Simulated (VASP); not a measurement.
# I (Cmce) in VASP: further runs

I is run at these levels: r2SCAN; tasks: single point.

All numbers are computed with VASP 6.6.1; they aren't measurements. Logs are shortened: lines on timing, memory, paths and dates and some standing lists are left out, and cuts for length are marked.

## (1) The cell of the first run

It takes space group Cmce (No. 64, orthorhombic). Conventional cell: a = 7.740 Å, b = 4.625 Å, c = 9.889 Å, α = 90.00°, β = 90.00°, γ = 90.00°. I (site symmetry m) has 3 I at 2.77 to 3.46 Å within 3.7 Å.

## (2) Single point, r2SCAN

Input file POSCAR:

```
I
1.0
    3.8700618714     -2.3126027455      0.0000000000
    3.8700618714      2.3126027455      0.0000000000
    0.0000000000      0.0000000000      9.8887364343
I
4
Direct
    0.8457316503      0.1542683497      0.1200270611
    0.6542683497      0.3457316503      0.6200270611
    0.1542683497      0.8457316503      0.8799729389
    0.3457316503      0.6542683497      0.3799729389
```

Input file INCAR.step1:

```
SYSTEM = I
ALGO = Normal
EDIFF = 1E-5
ENCUT = 550
GGA = PE
GGA_COMPAT = .False.
ISMEAR = 1
LASPH = .True.
LCHARG = .False.
LREAL = .False.
LWAVE = .True.
NBANDS = 22
NELM = 120
PREC = Accurate
SIGMA = 0.03
```

Input file INCAR.step2:

```
SYSTEM = I
ALGO = Normal
EDIFF = 1E-6
ENCUT = 550
GGA_COMPAT = .False.
ISIF = 2
ISMEAR = 1
ISTART = 1
LASPH = .True.
LCHARG = .False.
LMIXTAU = .True.
LREAL = .False.
LWAVE = .False.
METAGGA = R2SCAN
NBANDS = 22
NELM = 120
PREC = Accurate
SIGMA = 0.03
```

Input file KPOINTS:

```
k-points
0
Gamma
  8 8 4
  0 0 0
```

Potentials or basis: VASP PAW PBE potentials, release 64 (I).

Command:

```bash
$ cat potpaw_PBE.64/I/POTCAR > POTCAR
$ cp INCAR.step1 INCAR
$ mpirun -np 1 vasp_std > vasp.out
$ cp INCAR.step2 INCAR
$ mpirun -np 1 vasp_std > vasp.out
```

OUTCAR:

```text
SYSTEM = I
   EDIFF = 1E-6
   ENCUT = 550
   ISIF = 2
   ISMEAR = 1
   ISTART = 1
   LASPH = .True.
   LREAL = .False.
   METAGGA = R2SCAN
   NELM = 120
   PREC = Accurate

 ion  position               nearest neighbor table
   1  0.846  0.154  0.120-   3 2.77   4 3.46   4 3.46
   2  0.654  0.346  0.620-   4 2.77   3 3.46   3 3.46
   3  0.154  0.846  0.880-   1 2.77   2 3.46   2 3.46
   4  0.346  0.654  0.380-   2 2.77   1 3.46   1 3.46

  LATTYP: Found a base centered orthorhombic cell.
 ALAT       =     4.6252054910
 B/A-ratio  =     1.6734659158
 C/A-ratio  =     2.1380101822

  Lattice vectors:

 A1 = (  -3.8700618714,  -2.3126027455,   0.0000000000)
 A2 = (   3.8700618714,  -2.3126027455,   0.0000000000)
 A3 = (   0.0000000000,   0.0000000000,   9.8887364343)

Analysis of symmetry for initial positions (statically):
=====================================================================
 Subroutine PRICEL returns:
 Original cell was already a primitive cell.

 Routine SETGRP: Setting up the symmetry group for a
 base centered orthorhombic supercell.

 Subroutine GETGRP returns: Found  8 space group operations
 (whereof  4 operations were pure point group operations)
 out of a pool of  8 trial point group operations.

The static configuration has the point symmetry C_2h.
 The point group associated with its full space group is D_2h.

Analysis of symmetry for dynamics (positions and initial velocities):
=====================================================================
 Subroutine PRICEL returns:
 Original cell was already a primitive cell.

 Routine SETGRP: Setting up the symmetry group for a
 base centered orthorhombic supercell.

 Subroutine GETGRP returns: Found  8 space group operations
 (whereof  4 operations were pure point group operations)
 out of a pool of  8 trial point group operations.

The dynamic configuration has the point symmetry C_2h.
 The point group associated with its full space group is D_2h.

 Subroutine INISYM returns: Found  8 space group operations
 (whereof  4 operations are pure point group operations),
 and found     1 'primitive' translations

----------------------------------------------------------------------------------------

                                     Primitive cell

  volume of cell :     177.0067

  direct lattice vectors                    reciprocal lattice vectors
     3.870061871 -2.312602746  0.000000000     0.129196901 -0.216206610  0.000000000
     3.870061871  2.312602746  0.000000000     0.129196901  0.216206610  0.000000000
     0.000000000  0.000000000  9.888736434     0.000000000  0.000000000  0.101125155

  length of vectors
     4.508382232  4.508382232  9.888736434     0.251867301  0.251867301  0.101125155

  position of ions in fractional coordinates (direct lattice)
     0.845731650  0.154268350  0.120027061
     0.654268350  0.345731650  0.620027061
     0.154268350  0.845731650  0.879972939
     0.345731650  0.654268350  0.379972939

  ion indices of the primitive-cell ions
   primitive index   ion index
                 1           1
                 2           2
                 3           3
                 4           4

----------------------------------------------------------------------------------------

 KPOINTS: k-points

Automatic generation of k-mesh.
 Grid dimensions read from file:
 generate k-points for:    8    8    4

 Generating k-lattice:

  Cartesian coordinates                     Fractional coordinates (reciprocal lattice)
     0.016149613 -0.027025826  0.000000000     0.125000000 -0.000000000  0.000000000
     0.016149613  0.027025826  0.000000000    -0.000000000  0.125000000  0.000000000
     0.000000000  0.000000000  0.025281289     0.000000000  0.000000000  0.250000000

  Length of vectors
     0.031483413  0.031483413  0.025281289

  Shift w.r.t. Gamma in fractional coordinates (k-lattice)
     0.000000000  0.000000000  0.000000000

 Subroutine IBZKPT returns following result:
 ===========================================

 Found     63 irreducible k-points:

 Following reciprocal coordinates:
            Coordinates               Weight
  0.000000  0.000000  0.000000      1.000000
  0.125000  0.000000  0.000000      4.000000
  0.250000  0.000000  0.000000      4.000000
  0.375000  0.000000  0.000000      4.000000
  0.500000  0.000000  0.000000      2.000000
  0.125000  0.125000  0.000000      2.000000
[... 16 lines left out ...]
  0.125000  0.000000  0.250000      8.000000
  0.250000  0.000000  0.250000      8.000000
 [... further k-points ...]
   k-points           NKPTS =     63   k-points in BZ     NKDIM =     63   number of bands    NBANDS=     22
   number of dos      NEDOS =    301   number of ions     NIONS =      4
   total plane-waves  NPLWV = 103680
   dimension x,y,z NGX =    36 NGY =   36 NGZ =   80
   dimension x,y,z NGXF=    72 NGYF=   72 NGZF=  160
   ions per type =               4
   NGX,Y,Z   is equivalent  to a cutoff of  13.27, 13.27, 13.45 a.u.
   NGXF,Y,Z  is equivalent  to a cutoff of  26.55, 26.55, 26.90 a.u.
 SYSTEM =  I
   PREC   = accura    normal or accurate (medium, high low for compatibility)
   ISTART =      1    job   : 0-new  1-cont  2-samecut
   ICHARG =      0    charge: 1-file 2-atom 10-const
   ISPIN  =      1    spin polarized calculation?
   LNONCOLLINEAR =      F non collinear calculations
   LSORBIT =      F    spin-orbit coupling
   LASPH  =      T    aspherical Exc in radial PAW
   ENCUT  =  550.0 eV  40.42 Ry    6.36 a.u.   8.62  8.62 18.91*2*pi/ulx,y,z
   NELM   =    120;   NELMIN=  2; NELMDL=  0     # of ELM steps
   EDIFF  = 0.1E-05   stopping-criterion for ELM
   LREAL  =      F    real-space projection
   EDIFFG = 0.1E-04   stopping-criterion for IOM
   NSW    =      0    number of steps for IOM
   IBRION =     -1    ionic relax: 0-MD 1-quasi-New 2-CG
   NFREE  =      0    steps in history (QN), initial steepest desc. (CG)
   ISIF   =      2    stress and relaxation
   ISYM   =      2    0-nonsym 1-usesym 2-fastsym
   POTIM  = 0.5000    time-step for ionic-motion
   TEBEG  =    0.0;   TEEND  =   0.0 temperature during run
   PSTRESS=    0.0 pullay stress
   NELECT =      28.0000    total number of electrons
   NUPDOWN=      -1.0000    fix difference up-down
   EMIN   =  10.00;   EMAX   =-10.00  energy-range for DOS
   EFERMI =   0.00;   METHOD = LEGACY
   ISMEAR =     1;   SIGMA  =   0.03  broadening in eV -4-tet -1-fermi 0-gaus
   EFERMI_NEDOS =   21; number of points for ismear=-14 and -15
   IALGO  =     38    algorithm
   IMIX   =      4    mixing-type and parameters
     AMIX     =   0.40;   BMIX     =  1.00
     AMIX_MAG =   1.60;   BMIX_MAG =  1.00
  volume/ion in A,a.u.               =      44.25       298.63
  Fermi-wavevector in a.u.,A,eV,Ry     =   0.885382  1.673130 10.665636  0.783902
  Thomas-Fermi vector in A             =   2.006408
   LORBIT       =      0    0 simple, 1 ext, 2 COOP (PROOUT), +10 PAW based schemes
   METAGGA = R2SCAN    functional components
   LHFCALC =     F    Hartree Fock is set to
   AEXX    =    0.0000 exact exchange contribution
   IVDW    =     0    specifies the selected vdW correction
   LEPSILON=     F    determine dielectric tensor
   LRPA    =     F    only Hartree local field effects (RPA)
 non-spin polarized calculation
 Methfessel and Paxton  Order N= 1 SIGMA  =   0.03
  energy-cutoff  :      550.00
  volume of cell :      177.01
 maximum number of plane-waves:      5218
 NGX is ok and might be reduce to    36

 number of electron      27.9999999 magnetization

 Free energy of the ion-electron system (eV)
  ---------------------------------------------------
  ext. energy  EPLUGINS =         0.00000000
  ---------------------------------------------------
  free energy    TOTEN  =       -98.22813351 eV

  energy without entropy =      -98.22814286  energy(sigma->0) =      -98.22813662

 E-fermi :   1.9660     XC(G=0):  -8.2227

 val. band max:        1.9415097140   @ k =   0.0000   0.0000   0.0000
 cond. band min:       3.1488517768   @ k =   0.5000   0.5000   0.0000
 fundamental gap:      1.2073420628
 Fermi energy:         1.9659767299

 k-point     1 :       0.0000    0.0000    0.0000
  band No.  band energies     occupation
      1     -11.9348      2.00000
      2     -11.3138      2.00000
      3     -10.1319      2.00000
      4      -8.9548      2.00000
      5      -2.6948      2.00000
      6      -1.1695      2.00000
[... 14 lines left out ...]
     21       9.8081      0.00000
     22      10.3475      0.00000

 k-point     2 :       0.1250    0.0000    0.0000
  band No.  band energies     occupation
      1     -11.8801      2.00000
      2     -11.2971      2.00000
      3     -10.0881      2.00000
      4      -9.0059      2.00000
      5      -2.6786      2.00000
      6      -1.3359      2.00000
[... 14 lines left out ...]
     21       9.7142      0.00000
     22       9.9026      0.00000

 k-point     3 :       0.2500    0.0000    0.0000
  band No.  band energies     occupation
      1     -11.7312      2.00000
      2     -11.2662      2.00000
      3      -9.9666      2.00000
      4      -9.1503      2.00000
      5      -2.6763      2.00000
      6      -1.8319      2.00000
[... 14 lines left out ...]
     21       9.7896      0.00000
     22      10.1129      0.00000
[... 476 lines left out ...]
 k-point    23 :       0.1250    0.0000    0.2500
  band No.  band energies     occupation
      1     -11.8205      2.00000
      2     -11.4270      2.00000
      3      -9.8929      2.00000
      4      -9.1477      2.00000
      5      -2.5169      2.00000
      6      -1.6158      2.00000
[... 14 lines left out ...]
     21       9.6641      0.00000
     22       9.8172      0.00000

 k-point    24 :       0.2500    0.0000    0.2500
  band No.  band energies     occupation
      1     -11.6805      2.00000
      2     -11.3614      2.00000
      3      -9.8238      2.00000
      4      -9.2568      2.00000
      5      -2.5704      2.00000
      6      -1.9485      2.00000
[... 14 lines left out ...]
     21       9.6539      0.00000
     22       9.8818      0.00000

 [... further k-points ...]

------------------------ aborting loop because EDIFF is reached ----------------------------------------

  FORCE on cell =-STRESS in cart. coord.  units (eV):
  Direction    XX          YY          ZZ          XY          YZ          ZX
  --------------------------------------------------------------------------------------
  -------------------------------------------------------------------------------------
  Total       -0.0098943     -0.0699859     -0.1394062      0.0000000      0.0000000      0.0000000
  in kB       -0.0895586     -0.6334776     -1.2618363      0.0000000      0.0000000      0.0000000
  external PRESSURE =      -0.6616242 kB  Pullay stress =       0.0000000 kB

 VOLUME and BASIS-vectors are now :
 -----------------------------------------------------------------------------
  energy-cutoff  :      550.00
  volume of cell :      177.01
      direct lattice vectors                 reciprocal lattice vectors
     3.870061871 -2.312602746  0.000000000     0.129196901 -0.216206610  0.000000000
     3.870061871  2.312602746  0.000000000     0.129196901  0.216206610  0.000000000
     0.000000000  0.000000000  9.888736434     0.000000000  0.000000000  0.101125155

 POSITION                                       TOTAL-FORCE (eV/Angst)
 -----------------------------------------------------------------------------------
      3.87006     -1.59908      1.18692         0.000000      0.001772     -0.001980
      3.87006     -0.71352      6.13128         0.000000     -0.001772     -0.001980
      3.87006      1.59908      8.70182         0.000000     -0.001772      0.001980
      3.87006      0.71352      3.75745         0.000000      0.001772      0.001980
 -----------------------------------------------------------------------------------
    total drift:                                0.000000     -0.000000     -0.000000

  FREE ENERGIE OF THE ION-ELECTRON SYSTEM (eV)
  ---------------------------------------------------
  free  energy   TOTEN  =       -98.2281335067 eV

  energy  without entropy=      -98.2281428582  energy(sigma->0) =      -98.22813662
```

Wall time 25 min (1 thread of Intel Xeon 8259CL, shared host); peak memory 0.47 GiB.

Results:

| Property | Result |
| --- | --- |
| Free energy | -98.2281 eV |
| Pressure | -0.1 GPa |
| Band gap on the k mesh | 1.21 eV (least direct gap 1.28 eV) |

Forces in eV/Å, atoms in the order of the input:
```
I    0.000  0.002 -0.002
I    0.000 -0.002 -0.002
I    0.000 -0.002  0.002
I    0.000  0.002  0.002
```

Caveat: the PAW data sets were made with another functional, which shifts forces and pressure a little; spin-orbit coupling is left out, which moves the levels of the heavy elements.

## (3) Single point, r2SCAN

POSCAR is that of step 2.

Input file INCAR.step1:

```
SYSTEM = I
PREC = Accurate ; ENCUT = 550
ISMEAR = 1 ; SIGMA = 0.1
LREAL = .False. ; LASPH = .True.
NELM = 120 ; NBANDS = 22
GGA = PE ; ALGO = Normal
EDIFF = 1E-5 ; LWAVE = .True.
LCHARG = .False. ; GGA_COMPAT = .False.
```

Input file INCAR.step2:

```
SYSTEM = I
PREC = Accurate ; ENCUT = 550
EDIFF = 1E-6 ; ISMEAR = 1
SIGMA = 0.1 ; LREAL = .False.
LASPH = .True. ; NELM = 120
ALGO = Normal ; ISIF = 2
LWAVE = .False. ; LCHARG = .False.
METAGGA = R2SCAN ; LMIXTAU = .True.
NBANDS = 22 ; ISTART = 1
GGA_COMPAT = .False.
```

Input file KPOINTS:

```
Automatic mesh
0
Gamma
  8 8 4
  0 0 0
```

Potentials or basis: VASP PAW PBE potentials, release 64 (I).

Command:

```bash
$ cat potpaw_PBE.64/I/POTCAR > POTCAR
$ cp INCAR.step1 INCAR
$ mpirun -np 1 vasp_std > vasp.out
$ cp INCAR.step2 INCAR
$ mpirun -np 1 vasp_std > vasp.out
```

OUTCAR:

```text
SYSTEM = I
   PREC = Accurate
   ENCUT = 550
   EDIFF = 1E-6
   ISMEAR = 1
   LREAL = .False.
   LASPH = .True.
   NELM = 120
   ISIF = 2
   METAGGA = R2SCAN
   ISTART = 1

 ion  position               nearest neighbor table
   1  0.846  0.154  0.120-   3 2.77   4 3.46   4 3.46
   2  0.654  0.346  0.620-   4 2.77   3 3.46   3 3.46
   3  0.154  0.846  0.880-   1 2.77   2 3.46   2 3.46
   4  0.346  0.654  0.380-   2 2.77   1 3.46   1 3.46

  LATTYP: Found a base centered orthorhombic cell.
 ALAT       =     4.6252054910
 B/A-ratio  =     1.6734659158
 C/A-ratio  =     2.1380101822

  Lattice vectors:

 A1 = (  -3.8700618714,  -2.3126027455,   0.0000000000)
 A2 = (   3.8700618714,  -2.3126027455,   0.0000000000)
 A3 = (   0.0000000000,   0.0000000000,   9.8887364343)

Analysis of symmetry for initial positions (statically):
=====================================================================
 Subroutine PRICEL returns:
 Original cell was already a primitive cell.

 Routine SETGRP: Setting up the symmetry group for a
 base centered orthorhombic supercell.

[... 170 lines left out ...]

  energy without entropy =      -98.22895402  energy(sigma->0) =      -98.22810505

 E-fermi :   1.9479     XC(G=0):  -8.2227

 val. band max:        1.9412194745   @ k =   0.0000   0.0000   0.0000
 cond. band min:       3.1490209410   @ k =   0.5000   0.5000   0.0000
 fundamental gap:      1.2078014665
 Fermi energy:         1.9478580990

 k-point     1 :       0.0000    0.0000    0.0000
  band No.  band energies     occupation
      1     -11.9347      2.00000
      2     -11.3138      2.00000
      3     -10.1319      2.00000
      4      -8.9548      2.00000
      5      -2.6946      2.00000
      6      -1.1693      2.00000
[... 589 lines left out ...]
     21       9.6537      0.00000
     22       9.8819      0.00000

 [... further k-points ...]

------------------------ aborting loop because EDIFF is reached ----------------------------------------

  FORCE on cell =-STRESS in cart. coord.  units (eV):
  Direction    XX          YY          ZZ          XY          YZ          ZX
  --------------------------------------------------------------------------------------
  -------------------------------------------------------------------------------------
  Total       -0.0112859     -0.0772824     -0.1328938      0.0000000     -0.0000000      0.0000000
  in kB       -0.1021547     -0.6995225     -1.2028888      0.0000000     -0.0000000      0.0000000
  external PRESSURE =      -0.6681887 kB  Pullay stress =       0.0000000 kB

 VOLUME and BASIS-vectors are now :
 -----------------------------------------------------------------------------
  energy-cutoff  :      550.00
  volume of cell :      177.01
      direct lattice vectors                 reciprocal lattice vectors
     3.870061871 -2.312602746  0.000000000     0.129196901 -0.216206610  0.000000000
     3.870061871  2.312602746  0.000000000     0.129196901  0.216206610  0.000000000
     0.000000000  0.000000000  9.888736434     0.000000000  0.000000000  0.101125155

 POSITION                                       TOTAL-FORCE (eV/Angst)
 -----------------------------------------------------------------------------------
      3.87006     -1.59908      1.18692         0.000000      0.001119     -0.002066
      3.87006     -0.71352      6.13128         0.000000     -0.001119     -0.002066
      3.87006      1.59908      8.70182         0.000000     -0.001119      0.002066
      3.87006      0.71352      3.75745         0.000000      0.001119      0.002066
 -----------------------------------------------------------------------------------
    total drift:                                0.000000     -0.000000     -0.000000

  FREE ENERGIE OF THE ION-ELECTRON SYSTEM (eV)
  ---------------------------------------------------
  free  energy   TOTEN  =       -98.2276805604 eV

  energy  without entropy=      -98.2289540230  energy(sigma->0) =      -98.22810505
```

OUTCAR.step1:

```text
SYSTEM = I
   PREC = Accurate
   ENCUT = 550
   ISMEAR = 1
   LREAL = .False.
   LASPH = .True.
[... 833 lines left out ...]
      3.87006     -0.71352      6.13128         0.000000     -0.082324      0.183027
      3.87006      1.59908      8.70182         0.000000     -0.082324     -0.183027
      3.87006      0.71352      3.75745         0.000000      0.082324     -0.183027
 -----------------------------------------------------------------------------------
    total drift:                                0.000000     -0.000000     -0.000000

  FREE ENERGIE OF THE ION-ELECTRON SYSTEM (eV)
  ---------------------------------------------------
  free  energy   TOTEN  =        -6.0390562625 eV

  energy  without entropy=       -6.0404493907  energy(sigma->0) =       -6.03952064
```

OSZICAR.step1:

```text
N       E                     dE             d eps       ncg     rms          rms(c)
DAV:   1     0.159267940733E+03    0.15927E+03   -0.10673E+04  2772   0.106E+03
DAV:   2     0.673514328982E+01   -0.15253E+03   -0.14788E+03  3908   0.157E+02
DAV:   3    -0.596112453246E+01   -0.12696E+02   -0.12654E+02  3522   0.522E+01
DAV:   4    -0.625197270700E+01   -0.29085E+00   -0.29078E+00  3540   0.935E+00
DAV:   5    -0.625925176803E+01   -0.72791E-02   -0.72789E-02  3450   0.149E+00    0.903E+00
DAV:   6    -0.609440389074E+01    0.16485E+00   -0.14786E-01  3288   0.170E+00    0.613E+00
DAV:   7    -0.604812316569E+01    0.46281E-01   -0.36462E-01  3234   0.265E+00    0.615E-01
DAV:   8    -0.603886559648E+01    0.92576E-02   -0.49880E-02  3060   0.104E+00    0.299E-01
DAV:   9    -0.603897319970E+01   -0.10760E-03   -0.11522E-03  3390   0.188E-01    0.194E-01
DAV:  10    -0.603906090258E+01   -0.87703E-04   -0.11500E-04  3144   0.607E-02    0.101E-01
DAV:  11    -0.603905626254E+01    0.46400E-05   -0.41973E-05  3294   0.306E-02
   1 F= -.60390563E+01 E0= -.60395206E+01  d E =0.139313E-02
```

It took 23 min on 1 thread of Intel Xeon 8259CL, shared host; peak memory 0.47 GiB.

What came out:

```yaml
Free_energy: -98.2277 eV
Pressure: -0.1 GPa
Band_gap_on_the_k_mesh: 1.21 eV (least direct gap 1.28 eV)
```

Forces in eV/Å, atoms in the order of the input:
```
I    0.000  0.001 -0.002
I    0.000 -0.001 -0.002
I    0.000 -0.001  0.002
I    0.000  0.001  0.002
```

Stress tensor (GPa, compression positive):
```
-0.01  0.00  0.00
 0.00 -0.07  0.00
 0.00  0.00 -0.12
```

Caveat: the PAW data sets were made with another functional, which shifts forces and pressure a little; spin-orbit coupling is left out, which moves the levels of the heavy elements. A k mesh can miss the band edges.

(Part 1 of 2 ends here.)
